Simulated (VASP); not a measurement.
Write the native input for VASP 6.6.1 that does the following.

| Item | Value |
| --- | --- |
| Task | relaxation of cell and atoms |
| Functional | PBE |
| Potentials or basis | VASP PAW PBE potentials, release 64 (Na_pv) |
| Cutoff | 500 eV |
| k mesh | 13 × 13 × 13 |
| Occupations | fermi-dirac, width 0.08 eV |
| Spin | no spin polarisation |
| Dipole correction | no |
| Further INCAR settings | ALGO = Normal; EDIFF = 1e-07; IBRION = 2; EDIFFG = -0.005; NSW = 100; ISIF = 3 |

The structure of Na lies in POSCAR:

```
Na
1.0
   -2.0111349094      2.0111349094      2.0111349094
    2.0111349094     -2.0111349094      2.0111349094
    2.0111349094      2.0111349094     -2.0111349094
Na
1
Direct
    0.0000000000      0.0000000000      0.0000000000
```

These files were run (other wordings do the same):

INCAR

```
SYSTEM = Na
  PREC = Accurate
  ENCUT = 500
  EDIFF = 1E-7
  ISMEAR = -1
  SIGMA = 0.08
  LREAL = .False.
  LASPH = .True.
  NELM = 120
  ALGO = Normal
  ISIF = 3
  LWAVE = .False.
  LCHARG = .False.
  GGA = PE
  IBRION = 2
  NSW = 100
  EDIFFG = -0.005
  GGA_COMPAT = .False.
  NELMIN = 4
```

KPOINTS

```
Automatic mesh
0
Gamma
  13 13 13
  0 0 0
```

Potentials or basis: VASP PAW PBE potentials, release 64 (Na_pv).

Run with:

```sh
$ cat potpaw_PBE.64/Na_pv/POTCAR > POTCAR
$ mpirun -np 1 vasp_std > vasp.out
```

It gave:

```json
{"Relaxed volume": "36.62 Å³/atom", "Relaxed cell": "a = 3.623 Å, b = 3.623 Å, c = 3.623 Å, α = 109.47°, β = 109.47°, γ = 109.47°", "Space group after relaxing (to 0.1 Å)": "Im-3m (No. 229)", "Energy gained by relaxing": "14.7 meV/atom", "Ionic steps": "4", "Pressure after relaxing": "0.0 GPa", "Band gap on the k mesh": "zero (an odd number of electrons rules out a gap without spin polarisation)"}
```

It took 60 s on 1 thread of Intel Xeon 8259CL (shared host), peak memory 0.15 GiB.
